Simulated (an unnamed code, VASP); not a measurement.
## Two plane-wave programs on Zn7PdO8

```
CELL_PARAMETERS angstrom
6.49880 0.00000 0.00000
-3.24940 5.62813 0.00000
0.00000 0.00000 5.20380
ATOMIC_POSITIONS crystal
Pd 0.16667 0.33333 0.00551
Zn 0.16257 0.83128 0.00218
Zn 0.66872 0.33743 0.00218
Zn 0.66872 0.83128 0.00218
Zn 0.33641 0.16359 0.49875
Zn 0.33641 0.67282 0.49875
Zn 0.82718 0.16359 0.49875
Zn 0.83333 0.66667 0.50054
O 0.16667 0.33333 0.41018
O 0.16451 0.83225 0.37936
O 0.66775 0.33549 0.37936
O 0.66775 0.83225 0.37936
O 0.34677 0.15323 0.87342
O 0.34677 0.69353 0.87342
O 0.80647 0.15323 0.87342
O 0.83333 0.66667 0.87948
```

Alike in both runs: task single point; functional PBEsol; k mesh 3 × 3 × 3; occupations gaussian, width 0.05 eV; collinear spin; Hubbard terms Pd d U = 2.0 eV.

```csv
,VASP,unnamed code
version,VASP 6.6.1,unnamed code
potentials or method,"VASP PAW PBE potentials, release 64 (Pd, Zn, O)","scalar-relativistic, plane waves, PAW"
plane-wave cutoff (eV),520,420
valence electrons in the cell,142,150
```

```tsv
	VASP	unnamed code	unnamed code less VASP
gap on the k mesh at the Fermi level (eV)	none	none	-
pressure (GPa)	3.3	2.8	-0.53
traceless stress, the component that is largest in VASP (GPa)	0.23	0.16	-0.069
rms of the force components (eV/Å)	0.072	0.061	-0.0107
net moment per atom (μB)	0.13	0.13	0.000
size of the moment on the site where the two differ most (μB)	1.23	1.00	-0.224
```

VASP's potentials were made for PBE, not for PBEsol. Site moments also hang on the region over which each program counts them. The programs project onto different local orbitals, so the same U acts differently, and such runs can settle in different states. Atom by atom the forces differ by 0.084 eV/Å (rms over components). A gap of «none» marks a metal or a gap that the smearing closes. VASP's potentials hold 142 valence electrons a cell and the unnamed code's 150, so a difference there can come from the potentials and not from the codes. The unnamed code's warnings: filled band counts differ across k points, specified occupation not kept, symmetry narrowed by occupation matrices.

The k mesh is coarse, so the values compare programs but aren't converged.

Cost of the runs:

- unnamed code: 81 s of wall time on 4 threads of an Arm Neoverse N1, started by `dft run input.yaml --threads 4 --pin off --max-ram 8192MiB --backend cpu --events-out ev --progress --plain --runs-dir out`.

Each run was timed once on a shared host, so it is rough. A run may also have computed things that aren't shown. The unnamed code was a development build. These times show the scale of the cost.
